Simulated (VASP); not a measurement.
**MnO: relaxation of cell and atoms with B3LYP**

Crystal: MnO.

```
Mn O
1.0
     0.00000    2.22391    2.22391
     2.22391    0.00000    2.22391
     2.22391    2.22391    0.00000
Mn O
1 1
Direct
  0.00000 0.00000 0.00000
  0.50000 0.50000 0.50000
```

| Property | Result |
| --- | --- |
| Program | VASP 6.6.1 |
| Task | relaxation of cell and atoms |
| Functional | B3LYP |
| Potentials or basis | VASP PAW PBE potentials, release 64 (Mn_pv, O) |
| Cutoff | 600 eV |
| k mesh | 5 × 5 × 5 |
| Occupations | fermi-dirac, width 0.05 eV |
| Spin | collinear spin, ferromagnetic start |
| Starting moments | [4.0, 0.0] μB |
| Dipole correction | no |
| Grid for exact exchange (PRECFOCK) | Normal |
| Further INCAR settings | ALGO = Normal; EDIFF = 1e-06; IBRION = 2; EDIFFG = -0.01; NSW = 60; ISIF = 3 |
| Share of exact exchange | 0.2 |

```json
{"Relaxed volume": "11.38 Å³/atom", "Relaxed cell": "a = 3.181 Å, b = 3.181 Å, c = 3.181 Å, α = 60.00°, β = 60.00°, γ = 60.00°", "Space group after relaxing (to 0.1 Å)": "Fm-3m (No. 225)", "Energy gained by relaxing": "6.3 meV/atom", "Ionic steps": "3", "Pressure after relaxing": "0.0 GPa", "Band gap on the k mesh": "2.03 eV (least direct gap 4.46 eV)", "Net moment": "5.00 μB per cell", "Site moments": "Mn +4.56; O +0.23 μB", "Valence electrons inside the program's atomic spheres": "Mn 11.32; O 5.02"}
```

Step by step:
```tsv
step	energy change (eV)	largest force (eV/Å)	pressure (GPa)	volume (Å³)
1	0.0000	0.0000	5.48	22.00
2	-0.0082	0.0000	-3.00	23.22
3	-0.0127	0.0000	-0.03	22.76
```

Final structure:
```
CELL_PARAMETERS angstrom
0.00000 2.24914 2.24914
2.24914 0.00000 2.24914
2.24914 2.24914 0.00000
ATOMIC_POSITIONS crystal
Mn 0.00000 0.00000 0.00000
O 0.50000 0.50000 0.50000
```

Levels at points of the mesh, in eV from the valence-band top:
Spin up:
```
           k point  band 10  band 11  band 12  band 13  band 14  band 15
(0.00, 0.00, 0.00)    -3.10    -3.10    -3.10     2.03    17.11    18.99
```
Spin down:
| k point | band 4 | band 5 | band 6 | band 7 | band 8 | band 9 | band 10 | band 11 |
| --- | --- | --- | --- | --- | --- | --- | --- | --- |
| (0.00, 0.00, 0.00) | -20.00 | -2.43 | -2.43 | -2.43 | 3.15 | 4.13 | 4.13 | 4.13 |

Run time: 19 min on 4 MPI ranks on AMD EPYC 7R13 Processor (Zen 3) (shared host), peak memory 0.17 GiB a rank.

Caveat: the k points lie up to 0.48 Å⁻¹ apart in the final cell; the PAW data sets were made with another functional, which shifts forces and pressure a little; an odd mesh through Γ misses points on the zone boundary, where band edges can lie; a cell with one magnetic atom can't hold antiferromagnetic order, which such compounds often take.
